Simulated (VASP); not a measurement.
# CO2 in VASP: single point with PBE

Aim: the single point of CO2 with PBE.

Program: VASP 6.6.1. These are calculated values, not measurements. Logs are shortened: lines on timing, memory, paths and dates and some standing lists are left out, and cuts for length are marked.

### Step 1. The cell of the first run

The cell holds a disordered packing, 30 atoms: a = 8.406 Å, b = 8.406 Å, c = 8.406 Å, α = 90.00°, β = 90.00°, γ = 90.00°.

### Step 2. Single point, PBE

Contents of INCAR:

```
SYSTEM = CO2
PREC = Accurate ; ENCUT = 520
EDIFF = 1E-6 ; ISMEAR = -1
SIGMA = 0.02 ; LREAL = .FALSE.
LASPH = .TRUE. ; NELM = 120
ALGO = Normal ; ISIF = 2
LWAVE = .FALSE. ; LCHARG = .FALSE.
GGA = PE ; NBANDS = 101
GGA_COMPAT = .FALSE.
```

Contents of KPOINTS:

```
regular mesh
0
G
  1 1 1
  0 0 0
```

Contents of POSCAR:

```
CO2
1.0
    8.4061180000      0.0000000000      0.0000000000
    0.0000000000      8.4061180000      0.0000000000
    0.0000000000      0.0000000000      8.4061180000
C O
10 20
Direct
    0.0605987211     -0.0464423650      0.9913850841
    0.6280187835      0.7559256246      0.3193269473
    0.4630318061      0.1716725842      0.7619331539
    0.8005716789      0.6947320987      0.8021419637
    1.0784169340      0.5503729546      0.0300733347
    0.5196691267      0.3392767030      0.4147336499
    0.7187503197      0.1957145974      0.0177965620
    0.3821026543      0.8016542237      0.6258180054
    0.0773722187      0.3970322567      0.6403431406
   -0.0584098391      0.0605749289      0.4620325339
    0.0936341841     -0.0201400932      1.1218495862
    0.0576841772     -0.1104909543      0.8675823965
    0.7600654666      0.7624922705      0.3605231333
    0.5089507428      0.7686544491      0.2435131175
    0.3285464230      0.1380066280      0.7461589285
    0.5921044649      0.2160807164      0.7495731085
    0.8766591190      0.5811719512      0.8249229906
    0.7027262763      0.7974430052      0.7991798354
    1.0341158666      0.6544638084      0.1072076314
    1.1457607424      0.4364559241     -0.0254695449
    0.3817457714      0.3208258556      0.3886098197
    0.6490153957      0.3758690991      0.4696103481
    0.7440295271      0.0596351372     -0.0200806127
    0.7213793573      0.3264170215      0.0708531572
    0.3763925274      0.6874516870      0.6948986441
    0.4214668412      0.8953954727      0.5378344677
    0.0354741630      0.2663655209      0.6921625416
    0.0899344977      0.5211204506      0.5849549102
   -0.1977369340      0.0502134279      0.4727033335
    0.0863299801      0.0630493172      0.4570718612
```

Potentials or basis: VASP PAW PBE potentials, release 64 (C, O).

The run is started by

```bash
cat potpaw_PBE.64/C/POTCAR potpaw_PBE.64/O/POTCAR > POTCAR
mpirun -np 1 vasp_gam > vasp.out
```

OUTCAR:

```text
SYSTEM = CO2
   PREC = Accurate
   ENCUT = 520
   EDIFF = 1E-6
   ISMEAR = -1
   LREAL = .FALSE.
   LASPH = .TRUE.
   NELM = 120
   ISIF = 2
   GGA = PE

 ion  position               nearest neighbor table
   1  0.061  0.954  0.991-  11 1.15  12 1.17
   2  0.628  0.756  0.319-  13 1.16  14 1.19
   3  0.463  0.172  0.762-  16 1.15  15 1.17
   4  0.801  0.695  0.802-  17 1.16  18 1.19
   5  0.078  0.550  0.030-  19 1.15  20 1.21
   6  0.520  0.339  0.415-  21 1.19  22 1.22
   7  0.719  0.196  0.018-  24 1.19  23 1.21
   8  0.382  0.802  0.626-  25 1.12  26 1.13
   9  0.077  0.397  0.640-  28 1.15  27 1.23
  10  0.942  0.061  0.462-  29 1.18  30 1.22
  11  0.094  0.980  0.122-   1 1.15
  12  0.058  0.890  0.868-   1 1.17
  13  0.760  0.762  0.361-   2 1.16
  14  0.509  0.769  0.244-   2 1.19
  15  0.329  0.138  0.746-   3 1.17
  16  0.592  0.216  0.750-   3 1.15
[... 12 lines left out ...]
  29  0.802  0.050  0.473-  10 1.18
  30  0.086  0.063  0.457-  10 1.22

  LATTYP: Found a simple cubic cell.
 ALAT       =     8.4061180000

  Lattice vectors:

 A1 = (   8.4061180000,   0.0000000000,   0.0000000000)
 A2 = (   0.0000000000,   8.4061180000,   0.0000000000)
 A3 = (   0.0000000000,   0.0000000000,   8.4061180000)

Analysis of symmetry for initial positions (statically):
=====================================================================
 Subroutine PRICEL returns:
 Original cell was already a primitive cell.

 Routine SETGRP: Setting up the symmetry group for a
 simple cubic supercell.

 Subroutine GETGRP returns: Found  1 space group operations
 (whereof  1 operations were pure point group operations)
 out of a pool of 48 trial point group operations.

The static configuration has the point symmetry C_1 .

Analysis of symmetry for dynamics (positions and initial velocities):
=====================================================================
 Subroutine PRICEL returns:
 Original cell was already a primitive cell.

 Routine SETGRP: Setting up the symmetry group for a
 simple cubic supercell.

 Subroutine GETGRP returns: Found  1 space group operations
 (whereof  1 operations were pure point group operations)
 out of a pool of 48 trial point group operations.

The dynamic configuration has the point symmetry C_1 .

 Subroutine INISYM returns: Found  1 space group operations
 (whereof  1 operations are pure point group operations),
 and found     1 'primitive' translations

----------------------------------------------------------------------------------------

                                     Primitive cell

  volume of cell :     594.0000

  direct lattice vectors                    reciprocal lattice vectors
     8.406118000  0.000000000  0.000000000     0.118960976  0.000000000  0.000000000
     0.000000000  8.406118000  0.000000000     0.000000000  0.118960976  0.000000000
     0.000000000  0.000000000  8.406118000     0.000000000  0.000000000  0.118960976

  length of vectors
     8.406118000  8.406118000  8.406118000     0.118960976  0.118960976  0.118960976

  position of ions in fractional coordinates (direct lattice)
     0.060598721  0.953557635  0.991385084
     0.628018783  0.755925625  0.319326947
     0.463031806  0.171672584  0.761933154
     0.800571679  0.694732099  0.802141964
     0.078416934  0.550372955  0.030073335
     0.519669127  0.339276703  0.414733650
[... 22 lines left out ...]
     0.802263066  0.050213428  0.472703334
     0.086329980  0.063049317  0.457071861

  ion indices of the primitive-cell ions
   primitive index   ion index
                 1           1
                 2           2
                 3           3
                 4           4
                 5           5
                 6           6
[... 22 lines left out ...]
                29          29
                30          30

----------------------------------------------------------------------------------------

 KPOINTS: regular mesh

Automatic generation of k-mesh.
 Grid dimensions read from file:
 generate k-points for:    1    1    1

 Generating k-lattice:

  Cartesian coordinates                     Fractional coordinates (reciprocal lattice)
     0.118960976  0.000000000  0.000000000     1.000000000  0.000000000  0.000000000
     0.000000000  0.118960976  0.000000000     0.000000000  1.000000000  0.000000000
     0.000000000  0.000000000  0.118960976     0.000000000  0.000000000  1.000000000

  Length of vectors
     0.118960976  0.118960976  0.118960976

  Shift w.r.t. Gamma in fractional coordinates (k-lattice)
     0.000000000  0.000000000  0.000000000

 Subroutine IBZKPT returns following result:
 ===========================================

 Found      1 irreducible k-points:

 Following reciprocal coordinates:
            Coordinates               Weight
  0.000000  0.000000  0.000000      1.000000
   k-points           NKPTS =      1   k-points in BZ     NKDIM =      1   number of bands    NBANDS=    101
   number of dos      NEDOS =    301   number of ions     NIONS =     30
   total plane-waves  NPLWV = 262144
   dimension x,y,z NGX =    64 NGY =   64 NGZ =   64
   dimension x,y,z NGXF=   128 NGYF=  128 NGZF=  128
   ions per type =              10  20
   NGX,Y,Z   is equivalent  to a cutoff of  12.66, 12.66, 12.66 a.u.
   NGXF,Y,Z  is equivalent  to a cutoff of  25.31, 25.31, 25.31 a.u.
 SYSTEM =  CO2
   PREC   = accura    normal or accurate (medium, high low for compatibility)
   ISTART =      0    job   : 0-new  1-cont  2-samecut
   ICHARG =      2    charge: 1-file 2-atom 10-const
   ISPIN  =      1    spin polarized calculation?
   LNONCOLLINEAR =      F non collinear calculations
   LSORBIT =      F    spin-orbit coupling
   LASPH  =      T    aspherical Exc in radial PAW
   ENCUT  =  520.0 eV  38.22 Ry    6.18 a.u.  15.63 15.63 15.63*2*pi/ulx,y,z
   NELM   =    120;   NELMIN=  2; NELMDL= -5     # of ELM steps
   EDIFF  = 0.1E-05   stopping-criterion for ELM
   LREAL  =      F    real-space projection
   EDIFFG = 0.1E-04   stopping-criterion for IOM
   NSW    =      0    number of steps for IOM
   IBRION =     -1    ionic relax: 0-MD 1-quasi-New 2-CG
   NFREE  =      0    steps in history (QN), initial steepest desc. (CG)
   ISIF   =      2    stress and relaxation
   ISYM   =      2    0-nonsym 1-usesym 2-fastsym
   POTIM  = 0.5000    time-step for ionic-motion
   TEBEG  =    0.0;   TEEND  =   0.0 temperature during run
   PSTRESS=    0.0 pullay stress
   NELECT =     160.0000    total number of electrons
   NUPDOWN=      -1.0000    fix difference up-down
   EMIN   =  10.00;   EMAX   =-10.00  energy-range for DOS
   EFERMI =   0.00;   METHOD = LEGACY
   ISMEAR =    -1;   SIGMA  =   0.02  broadening in eV -4-tet -1-fermi 0-gaus
   EFERMI_NEDOS =   21; number of points for ismear=-14 and -15
   IALGO  =     38    algorithm
   IMIX   =      4    mixing-type and parameters
     AMIX     =   0.40;   BMIX     =  1.00
     AMIX_MAG =   1.60;   BMIX_MAG =  1.00
  volume/ion in A,a.u.               =      19.80       133.62
  Fermi-wavevector in a.u.,A,eV,Ry     =   1.057270  1.997951 15.208869  1.117820
  Thomas-Fermi vector in A             =   2.192537
   LORBIT       =      0    0 simple, 1 ext, 2 COOP (PROOUT), +10 PAW based schemes
   GGA     = PE    functional components
   LHFCALC =     F    Hartree Fock is set to
   AEXX    =    0.0000 exact exchange contribution
   IVDW    =     0    specifies the selected vdW correction
   LEPSILON=     F    determine dielectric tensor
   LRPA    =     F    only Hartree local field effects (RPA)
 non-spin polarized calculation
  energy-cutoff  :      520.00
  volume of cell :      594.00
 maximum number of plane-waves:      7984
 NGX is ok and might be reduce to    64

 number of electron     160.0000000 magnetization

 Free energy of the ion-electron system (eV)
  ---------------------------------------------------
  ext. energy  EPLUGINS =         0.00000000
  ---------------------------------------------------
  free energy    TOTEN  =      -226.74884856 eV

  energy without entropy =     -226.74884856  energy(sigma->0) =     -226.74884856

 E-fermi :  -3.7726     XC(G=0):  -6.5193

 val. band max:       -4.3237108638   @ k =   0.0000   0.0000   0.0000
 cond. band min:       0.8026353052   @ k =   0.0000   0.0000   0.0000
 fundamental gap:      5.1263461690
 Fermi energy:        -3.7726172013

 k-point     1 :       0.0000    0.0000    0.0000
  band No.  band energies     occupation
      1     -25.9961      2.00000
      2     -25.8534      2.00000
      3     -25.6763      2.00000
      4     -25.4949      2.00000
      5     -25.3870      2.00000
      6     -25.3646      2.00000
[... 84 lines left out ...]
     91       2.7473      0.00000
     92       2.9895      0.00000
 [bands above 92 left out]

------------------------ aborting loop because EDIFF is reached ----------------------------------------

  FORCE on cell =-STRESS in cart. coord.  units (eV):
  Direction    XX          YY          ZZ          XY          YZ          ZX
  --------------------------------------------------------------------------------------
  -------------------------------------------------------------------------------------
  Total       -3.2649423      9.1179640     13.1757752      2.1096827     -4.3959042     -0.7589412
  in kB       -8.8064251     24.5935945     35.5385997      5.6903800    -11.8569327     -2.0470681
  external PRESSURE =      17.1085897 kB  Pullay stress =       0.0000000 kB

 VOLUME and BASIS-vectors are now :
 -----------------------------------------------------------------------------
  energy-cutoff  :      520.00
  volume of cell :      594.00
      direct lattice vectors                 reciprocal lattice vectors
     8.406118000  0.000000000  0.000000000     0.118960976  0.000000000  0.000000000
     0.000000000  8.406118000  0.000000000     0.000000000  0.118960976  0.000000000
     0.000000000  0.000000000  8.406118000     0.000000000  0.000000000  0.118960976

 POSITION                                       TOTAL-FORCE (eV/Angst)
 -----------------------------------------------------------------------------------
      0.50940      8.01572      8.33370         1.165471     -1.945047     -1.066624
      5.27920      6.35440      2.68430        -1.159787      1.066689     -2.786192
      3.89230      1.44310      6.40490        -2.483503     -0.182129     -1.297744
      6.72970      5.84000      6.74290        -2.844836      1.562228      0.727241
      0.65918      4.62650      0.25280         3.051621     -4.064892     -0.932693
      4.36840      2.85200      3.48630         1.290746      1.564876      2.254257
[... 22 lines left out ...]
      6.74392      0.42210      3.97360         0.363719      0.456573     -0.135726
      0.72570      0.53000      3.84220        -3.652351     -0.117448     -0.218204
 -----------------------------------------------------------------------------------
    total drift:                                0.000949     -0.000717     -0.000229

  FREE ENERGIE OF THE ION-ELECTRON SYSTEM (eV)
  ---------------------------------------------------
  free  energy   TOTEN  =      -226.7488485617 eV

  energy  without entropy=     -226.7488485617  energy(sigma->0) =     -226.74884856
```

Wall time 98 s (1 thread of Intel Xeon 8481C, shared host); peak memory 0.55 GiB.

Results:

| Item | Value |
| --- | --- |
| Free energy | -226.7488 eV |
| Pressure | 1.7 GPa |
| Largest force | 7.207 eV/Å |

Forces on the atoms (eV/Å):
```
C    1.165 -1.945 -1.067
C   -1.160  1.067 -2.786
C   -2.484 -0.182 -1.298
C   -2.845  1.562  0.727
C    3.052 -4.065 -0.933
C    1.291  1.565  2.254
C    1.989 -1.633  0.467
C    0.708  0.270 -0.889
C   -2.862 -6.206  2.287
C    3.398 -0.384  0.207
O   -0.175  1.820  2.366
O   -0.818  0.490 -1.543
O    0.927 -0.782  1.294
O    0.283 -0.717  1.123
O   -0.310 -0.452  0.963
O    2.580  0.789  0.405
O    0.769 -0.735 -0.444
O    1.466 -0.929 -0.607
O   -1.310  1.865  1.132
O   -1.366  1.865  0.424
O    1.516 -0.263 -0.438
O   -2.770 -1.044 -2.095
O   -0.934  2.372  0.760
O   -0.727 -0.694 -0.596
O   -1.444 -5.332  4.331
O    0.724  4.961 -3.330
O    1.564  3.986 -1.181
O    1.062  2.412 -1.182
O    0.364  0.457 -0.136
O   -3.652 -0.117 -0.218
```

Levels at points of the mesh, in eV from the Fermi level:
| k point | band 77 | band 78 | band 79 | band 80 | band 81 | band 82 | band 83 | band 84 |
| --- | --- | --- | --- | --- | --- | --- | --- | --- |
| (0.00, 0.00, 0.00) | -1.03 | -0.90 | -0.89 | -0.55 | 4.58 | 5.35 | 5.55 | 5.74 |

Caveat: the k points lie up to 0.75 Å⁻¹ apart; the atoms stand as in a frame of molecular dynamics.
